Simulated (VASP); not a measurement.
# AlPd4 (I4/mmm) in VASP: single point with PBE

Aim: the single point of AlPd4 with PBE.

Everything below comes from runs of VASP 6.6.1. Logs are shortened: lines on timing, memory, paths and dates and some standing lists are left out, and cuts for length are marked.

## 1. The cell of the first run

It takes space group I4/mmm (No. 139, tetragonal). Conventional cell: a = 5.980 Å, b = 5.980 Å, c = 5.140 Å, α = 90.00°, β = 90.00°, γ = 90.00°. Within 3.2 Å of Al (site symmetry 4/mmm) lie 12 Pd at 2.39 to 3.16 Å. Pd (site symmetry m2m) has 3 Al at 2.39 to 3.16 Å and 4 Pd at 2.61 to 2.63 Å within 3.2 Å.

The cell was generated, and may not be a known phase.

## 2. Single point, PBE, collinear spin

The input, INCAR:

```
SYSTEM = AlPd4
  PREC = Accurate
  ENCUT = 500
  EDIFF = 1E-6
  ISMEAR = 0
  SIGMA = 0.1
  LREAL = .False.
  LASPH = .True.
  NELM = 200
  ALGO = Normal
  ISIF = 2
  LWAVE = .False.
  LCHARG = .False.
  ISPIN = 2
  MAGMOM = 0 1 1 1 1
  LORBIT = 11
  LMAXMIX = 4
  GGA = PE
  NBANDS = 34
  GGA_COMPAT = .False.
```

The input, KPOINTS:

```
Automatic mesh
0
Gamma
  4 4 4
  0 0 0
```

The input, POSCAR:

```
AlPd4
1.0
   -2.9902244782      2.9902244782      2.5699581728
    2.9902244782     -2.9902244782      2.5699581728
    2.9902244782      2.9902244782     -2.5699581728
Al Pd
1 4
Direct
    0.0000000000      0.0000000000      0.0000000000
    0.7178312918      0.7178312918      0.4356625837
    0.2821687082      0.2821687082      0.5643374163
    0.7178312918      0.2821687082      0.0000000000
    0.2821687082      0.7178312918      0.0000000000
```

Potentials or basis: VASP PAW PBE potentials, release 64 (Al, Pd).

On the command line:

```bash
cat potpaw_PBE.64/Al/POTCAR potpaw_PBE.64/Pd/POTCAR > POTCAR
mpirun -np 1 vasp_std > vasp.out
```

OUTCAR:

```text
SYSTEM = AlPd4
   PREC = Accurate
   ENCUT = 500
   EDIFF = 1E-6
   ISMEAR = 0
   LREAL = .False.
   LASPH = .True.
   NELM = 200
   ISIF = 2
   ISPIN = 2
   LORBIT = 11
   GGA = PE

 ion  position               nearest neighbor table
   1  0.000  0.000  0.000-   3 2.39   2 2.39   5 2.39   4 2.39   4 3.16   5 3.16   4 3.16   5 3.16
                             2 3.16   3 3.16   2 3.16   3 3.16
   2  0.718  0.718  0.436-   1 2.39   4 2.61   5 2.61   3 2.63   3 2.63   1 3.16   1 3.16   5 3.37
                             4 3.37
   3  0.282  0.282  0.564-   1 2.39   5 2.61   4 2.61   2 2.63   2 2.63   1 3.16   1 3.16   4 3.37
                             5 3.37
   4  0.718  0.282  0.000-   1 2.39   2 2.61   3 2.61   5 2.63   5 2.63   1 3.16   1 3.16   2 3.37
                             3 3.37
   5  0.282  0.718  0.000-   1 2.39   2 2.61   3 2.61   4 2.63   4 2.63   1 3.16   1 3.16   3 3.37
                             2 3.37

  LATTYP: Found a body centered tetragonal cell.
 ALAT       =     5.9804489564
 C/A-ratio  =     0.8594532590

  Lattice vectors:

 A1 = (  -2.9902244782,   2.9902244782,   2.5699581728)
 A2 = (   2.9902244782,  -2.9902244782,   2.5699581728)
 A3 = (   2.9902244782,   2.9902244782,  -2.5699581728)

Analysis of symmetry for initial positions (statically):
=====================================================================
 Subroutine PRICEL returns:
 Original cell was already a primitive cell.

 Routine SETGRP: Setting up the symmetry group for a
 body centered tetragonal supercell.

 Subroutine GETGRP returns: Found 16 space group operations
 (whereof 16 operations were pure point group operations)
 out of a pool of 16 trial point group operations.

The static configuration has the point symmetry D_4h.

Analysis of symmetry for dynamics (positions and initial velocities):
=====================================================================
 Subroutine PRICEL returns:
 Original cell was already a primitive cell.

 Routine SETGRP: Setting up the symmetry group for a
 body centered tetragonal supercell.

 Subroutine GETGRP returns: Found 16 space group operations
 (whereof 16 operations were pure point group operations)
 out of a pool of 16 trial point group operations.

The dynamic configuration has the point symmetry D_4h.

Analysis of structural, dynamic, and magnetic symmetry:
=====================================================================
 Subroutine PRICEL returns:
 Original cell was already a primitive cell.

 Routine SETGRP: Setting up the symmetry group for a
 body centered tetragonal supercell.

 Subroutine GETGRP returns: Found 16 space group operations
 (whereof 16 operations were pure point group operations)
 out of a pool of 16 trial point group operations.

The overall configuration has the point symmetry D_4h.

 Subroutine INISYM returns: Found 16 space group operations
 (whereof 16 operations are pure point group operations),
 and found     1 'primitive' translations

----------------------------------------------------------------------------------------

                                     Primitive cell

  volume of cell :      91.9165

  direct lattice vectors                    reciprocal lattice vectors
    -2.990224478  2.990224478  2.569958173     0.000000000  0.167211527  0.194555696
     2.990224478 -2.990224478  2.569958173     0.167211527  0.000000000  0.194555696
     2.990224478  2.990224478 -2.569958173     0.167211527  0.167211527  0.000000000

  length of vectors
     4.948491676  4.948491676  4.948491676     0.256537743  0.256537743  0.236472809

  position of ions in fractional coordinates (direct lattice)
     0.000000000  0.000000000  0.000000000
     0.717831292  0.717831292  0.435662584
     0.282168708  0.282168708  0.564337416
     0.717831292  0.282168708  0.000000000
     0.282168708  0.717831292  0.000000000

  ion indices of the primitive-cell ions
   primitive index   ion index
                 1           1
                 2           2
                 3           3
                 4           4
                 5           5

----------------------------------------------------------------------------------------

 KPOINTS: Automatic mesh

Automatic generation of k-mesh.
 Grid dimensions read from file:
 generate k-points for:    4    4    4

 Generating k-lattice:

  Cartesian coordinates                     Fractional coordinates (reciprocal lattice)
     0.000000000  0.041802882  0.048638924     0.250000000 -0.000000000  0.000000000
     0.041802882  0.000000000  0.048638924    -0.000000000  0.250000000  0.000000000
     0.041802882  0.041802882  0.000000000     0.000000000  0.000000000  0.250000000

  Length of vectors
     0.064134436  0.064134436  0.059118202

  Shift w.r.t. Gamma in fractional coordinates (k-lattice)
     0.000000000  0.000000000  0.000000000

 Subroutine IBZKPT returns following result:
 ===========================================

 Found     13 irreducible k-points:

 Following reciprocal coordinates:
            Coordinates               Weight
  0.000000  0.000000  0.000000      1.000000
  0.250000  0.000000 -0.000000      8.000000
  0.500000  0.000000 -0.000000      4.000000
  0.250000  0.250000 -0.000000      8.000000
  0.500000  0.250000 -0.000000     16.000000
 -0.250000  0.250000  0.000000      4.000000
  0.500000  0.500000 -0.000000      2.000000
  0.250000  0.250000  0.250000      2.000000
 -0.250000  0.250000  0.250000      4.000000
  0.500000  0.500000  0.250000      4.000000
 -0.250000  0.500000  0.250000      8.000000
 -0.250000 -0.250000  0.250000      2.000000
  0.500000  0.500000  0.500000      1.000000
   k-points           NKPTS =     13   k-points in BZ     NKDIM =     13   number of bands    NBANDS=     34
   number of dos      NEDOS =    301   number of ions     NIONS =      5
   total plane-waves  NPLWV =  46656
   dimension x,y,z NGX =    36 NGY =   36 NGZ =   36
   dimension x,y,z NGXF=    72 NGYF=   72 NGZF=   72
   ions per type =               1   4
   NGX,Y,Z   is equivalent  to a cutoff of  12.09, 12.09, 12.09 a.u.
   NGXF,Y,Z  is equivalent  to a cutoff of  24.19, 24.19, 24.19 a.u.
 SYSTEM =  AlPd4
   PREC   = accura    normal or accurate (medium, high low for compatibility)
   ISTART =      0    job   : 0-new  1-cont  2-samecut
   ICHARG =      2    charge: 1-file 2-atom 10-const
   ISPIN  =      2    spin polarized calculation?
   LNONCOLLINEAR =      F non collinear calculations
   LSORBIT =      F    spin-orbit coupling
   LASPH  =      T    aspherical Exc in radial PAW
   ENCUT  =  500.0 eV  36.75 Ry    6.06 a.u.   9.02  9.02  9.02*2*pi/ulx,y,z
   NELM   =    200;   NELMIN=  2; NELMDL= -5     # of ELM steps
   EDIFF  = 0.1E-05   stopping-criterion for ELM
   LREAL  =      F    real-space projection
   EDIFFG = 0.1E-04   stopping-criterion for IOM
   NSW    =      0    number of steps for IOM
   IBRION =     -1    ionic relax: 0-MD 1-quasi-New 2-CG
   NFREE  =      0    steps in history (QN), initial steepest desc. (CG)
   ISIF   =      2    stress and relaxation
   ISYM   =      2    0-nonsym 1-usesym 2-fastsym
   POTIM  = 0.5000    time-step for ionic-motion
   TEBEG  =    0.0;   TEEND  =   0.0 temperature during run
   PSTRESS=    0.0 pullay stress
   NELECT =      43.0000    total number of electrons
   NUPDOWN=      -1.0000    fix difference up-down
   EMIN   =  10.00;   EMAX   =-10.00  energy-range for DOS
   EFERMI =   0.00;   METHOD = LEGACY
   ISMEAR =     0;   SIGMA  =   0.10  broadening in eV -4-tet -1-fermi 0-gaus
   EFERMI_NEDOS =   21; number of points for ismear=-14 and -15
   IALGO  =     38    algorithm
   IMIX   =      4    mixing-type and parameters
     AMIX     =   0.40;   BMIX     =  1.00
     AMIX_MAG =   1.60;   BMIX_MAG =  1.00
  volume/ion in A,a.u.               =      18.38       124.06
  Fermi-wavevector in a.u.,A,eV,Ry     =   1.270866  2.401589 21.974776  1.615100
  Thomas-Fermi vector in A             =   2.403830
   LORBIT       =     11    0 simple, 1 ext, 2 COOP (PROOUT), +10 PAW based schemes
   GGA     = PE    functional components
   LHFCALC =     F    Hartree Fock is set to
   AEXX    =    0.0000 exact exchange contribution
   IVDW    =     0    specifies the selected vdW correction
   LEPSILON=     F    determine dielectric tensor
   LRPA    =     F    only Hartree local field effects (RPA)
 spin polarized calculation
 Gauss-broadening in eV      SIGMA  =   0.10
  energy-cutoff  :      500.00
  volume of cell :       91.92
 maximum number of plane-waves:      2390
   NGX = 19   NGY = 19   NGZ = 19

 number of electron      43.0000007 magnetization      -0.0034941

 number of electron      43.0000007 magnetization       0.0008690

 Free energy of the ion-electron system (eV)
  ---------------------------------------------------
  ext. energy  EPLUGINS =         0.00000000
  ---------------------------------------------------
  free energy    TOTEN  =       -24.18812932 eV

  energy without entropy =      -24.15440201  energy(sigma->0) =      -24.17126567

 E-fermi :   6.6304     XC(G=0): -11.2255

 val. band max:        6.6152967968   @ k =   0.2500   0.0000  -0.0000
 cond. band min:       6.6566813163   @ k =   0.2500   0.2500  -0.0000
 fundamental gap:      0.0413845195
 Fermi energy:         6.6303874335

 spin component 1

 k-point     1 :       0.0000    0.0000    0.0000
  band No.  band energies     occupation
      1      -0.7353      1.00000
      2       1.8254      1.00000
      3       2.5139      1.00000
      4       2.6791      1.00000
      5       2.7704      1.00000
      6       2.9122      1.00000
[... 25 lines left out ...]
     32      13.6713      0.00000
     33      17.3369      0.00000

 k-point     2 :       0.2500    0.0000   -0.0000
  band No.  band energies     occupation
      1      -0.1835      1.00000
      2       1.8654      1.00000
      3       2.6567      1.00000
      4       2.8798      1.00000
      5       3.1243      1.00000
      6       3.2030      1.00000
[... 25 lines left out ...]
     32      16.2187      0.00000
     33      17.7266      0.00000
[... 358 lines left out ...]
     32      19.0006      0.00000
     33      19.0006      0.00000

 k-point    13 :       0.5000    0.5000    0.5000
  band No.  band energies     occupation
      1       1.2288      1.00000
      2       2.2861      1.00000
      3       2.2861      1.00000
      4       2.9580      1.00000
      5       2.9580      1.00000
      6       2.9612      1.00000
[... 25 lines left out ...]
     32      18.5781      0.00000
     33      18.5781      0.00000
 Fermi energy:         6.6303874335

 spin component 2

 k-point     1 :       0.0000    0.0000    0.0000
  band No.  band energies     occupation
      1      -0.7353      1.00000
      2       1.8254      1.00000
      3       2.5139      1.00000
      4       2.6793      1.00000
      5       2.7706      1.00000
      6       2.9124      1.00000
[... 25 lines left out ...]
     32      13.6714      0.00000
     33      17.3369      0.00000

 k-point     2 :       0.2500    0.0000   -0.0000
  band No.  band energies     occupation
      1      -0.1835      1.00000
      2       1.8654      1.00000
      3       2.6569      1.00000
      4       2.8799      1.00000
      5       3.1244      1.00000
      6       3.2031      1.00000
[... 25 lines left out ...]
     32      16.2187      0.00000
     33      17.7266      0.00000
[... 358 lines left out ...]
     32      19.0006      0.00000
     33      19.0006      0.00000

 k-point    13 :       0.5000    0.5000    0.5000
  band No.  band energies     occupation
      1       1.2288      1.00000
      2       2.2862      1.00000
      3       2.2862      1.00000
      4       2.9581      1.00000
      5       2.9581      1.00000
      6       2.9613      1.00000
[... 25 lines left out ...]
     32      18.5781      0.00000
     33      18.5781      0.00000
 [bands above 33 left out]

------------------------ aborting loop because EDIFF is reached ----------------------------------------

  FORCE on cell =-STRESS in cart. coord.  units (eV):
  Direction    XX          YY          ZZ          XY          YZ          ZX
  --------------------------------------------------------------------------------------
  -------------------------------------------------------------------------------------
  Total        0.3504788      0.3504788     -0.1276664      0.0000000     -0.0000000      0.0000000
  in kB        6.1091207      6.1091207     -2.2253257      0.0000000     -0.0000000      0.0000000
  external PRESSURE =       3.3309719 kB  Pullay stress =       0.0000000 kB

 VOLUME and BASIS-vectors are now :
 -----------------------------------------------------------------------------
  energy-cutoff  :      500.00
  volume of cell :       91.92
      direct lattice vectors                 reciprocal lattice vectors
    -2.990224478  2.990224478  2.569958173     0.000000000  0.167211527  0.194555696
     2.990224478 -2.990224478  2.569958173     0.167211527  0.000000000  0.194555696
     2.990224478  2.990224478 -2.569958173     0.167211527  0.167211527  0.000000000

 POSITION                                       TOTAL-FORCE (eV/Angst)
 -----------------------------------------------------------------------------------
      0.00000      0.00000      0.00000        -0.000000     -0.000000     -0.000000
      1.30273      1.30273      2.56996        -0.039353     -0.039353     -0.000000
      1.68750      1.68750      0.00000         0.039353      0.039353      0.000000
     -1.30273      1.30273      2.56996         0.039353     -0.039353      0.000000
      1.30273     -1.30273      2.56996        -0.039353      0.039353      0.000000
 -----------------------------------------------------------------------------------
    total drift:                                0.000000      0.000000     -0.000000

  FREE ENERGIE OF THE ION-ELECTRON SYSTEM (eV)
  ---------------------------------------------------
  free  energy   TOTEN  =       -24.1881293225 eV

  energy  without entropy=      -24.1544020124  energy(sigma->0) =      -24.17126567

 total charge

# of ion       s       p       d       tot
------------------------------------------
    1        0.444   0.345   0.000   0.788
    2        0.483   0.347   8.591   9.421
    3        0.483   0.347   8.591   9.421
    4        0.483   0.347   8.591   9.421
    5        0.483   0.347   8.591   9.421
--------------------------------------------------
tot          2.375   1.733  34.364  38.472

 magnetization (x)

# of ion       s       p       d       tot
------------------------------------------
    1       -0.000  -0.000   0.000  -0.000
    2        0.000  -0.000   0.000   0.000
    3        0.000  -0.000   0.000   0.000
    4        0.000  -0.000   0.000   0.000
    5        0.000  -0.000   0.000   0.000
--------------------------------------------------
tot          0.000  -0.000   0.001   0.001
```

It used 86 s of CPU time on 1 thread of Intel Xeon 8481C, on a shared host.

What came out:

```
Free energy                                           : -24.1881 eV
Pressure                                              : 0.3 GPa
Largest force                                         : 0.056 eV/Å
Net moment                                            : 0.00 μB per cell
Valence electrons inside the program's atomic spheres : Al 0.79; Pd 9.42
```

Forces on the atoms (eV/Å):
```
Al   0.000  0.000  0.000
Pd  -0.039 -0.039  0.000
Pd   0.039  0.039  0.000
Pd   0.039 -0.039  0.000
Pd  -0.039  0.039  0.000
```

Stress tensor (GPa, compression positive):
```
 0.61  0.00  0.00
 0.00  0.61  0.00
 0.00  0.00 -0.22
```

Caveat: the k points lie up to 0.40 Å⁻¹ apart.
